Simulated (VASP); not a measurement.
**KBr: relaxation of cell and atoms with PBE**

Crystal: KBr.

```xyz
2
Lattice="0.0000 3.5073 3.5073 3.5073 0.0000 3.5073 3.5073 3.5073 0.0000" Properties=species:S:1:pos:R:3 pbc="T T T"
K     0.0000    0.0000    0.0000
Br    1.7536    1.7536    1.7536
```

```
Program                : VASP 6.6.1
Task                   : relaxation of cell and atoms
Functional             : PBE
Potentials or basis    : VASP PAW PBE potentials, release 64 (K_sv, Br)
Cutoff                 : 600 eV
k mesh                 : 6 × 6 × 6
Occupations            : fermi-dirac, width 0.02 eV
Spin                   : no spin polarisation
Dipole correction      : no
Further INCAR settings : ALGO = Normal; EDIFF = 1e-06; IBRION = 2; EDIFFG = -0.005; NSW = 80; ISIF = 3
```

* Relaxed volume: 51.67 Å³/atom
* Relaxed cell: a = 5.268 Å, b = 5.268 Å, c = 5.268 Å, α = 60.00°, β = 60.00°, γ = 60.00°
* Space group after relaxing (to 0.1 Å): F-43m (No. 216)
* Energy gained by relaxing: 56.2 meV/atom
* Ionic steps: 6
* Pressure after relaxing: 0.0 GPa
* Band gap on the k mesh: 4.23 eV (least direct gap 4.24 eV)

The path:
```csv
step,energy change (eV),largest force (eV/Å),pressure (GPa),volume (Å³)
1,0.0000,0.0000,2.51,86.29
2,-0.0901,0.0000,0.94,94.99
3,-0.1114,0.0000,0.18,101.41
4,-0.1124,0.0000,0.02,103.09
5,-0.1124,0.0000,-0.02,103.44
6,-0.1124,0.0000,-0.01,103.35
```

Final structure:
```
K Br
1.0
     0.00000    3.72469    3.72469
     3.72469    0.00000    3.72469
     3.72469    3.72469    0.00000
K Br
1 1
Direct
  0.00000 0.00000 0.00000
  0.25000 0.25000 0.25000
```

Levels at points of the mesh, in eV from the valence-band top:
```
           k point  band 6  band 7  band 8  band 9  band 10  band 11
(0.00, 0.00, 0.00)   -0.01   -0.01   -0.01    4.23     8.56     8.56
(0.50, 0.00, 0.00)   -0.38    0.00    0.00    6.44     6.89     8.15
(0.50, 0.50, 0.00)   -0.41   -0.02   -0.02    6.04     7.13     8.74
```

Wall time 2.2 min on 1 thread of Intel(R) Xeon(R) 6975P-C (Granite Rapids), with other jobs on the host, peak memory 0.25 GiB.

Caveat: the volume moved by over 15 % at a fixed basis, so the end points are rough; the structure was generated, so it needn't be the stable form of KBr. A k mesh can miss the band edges.
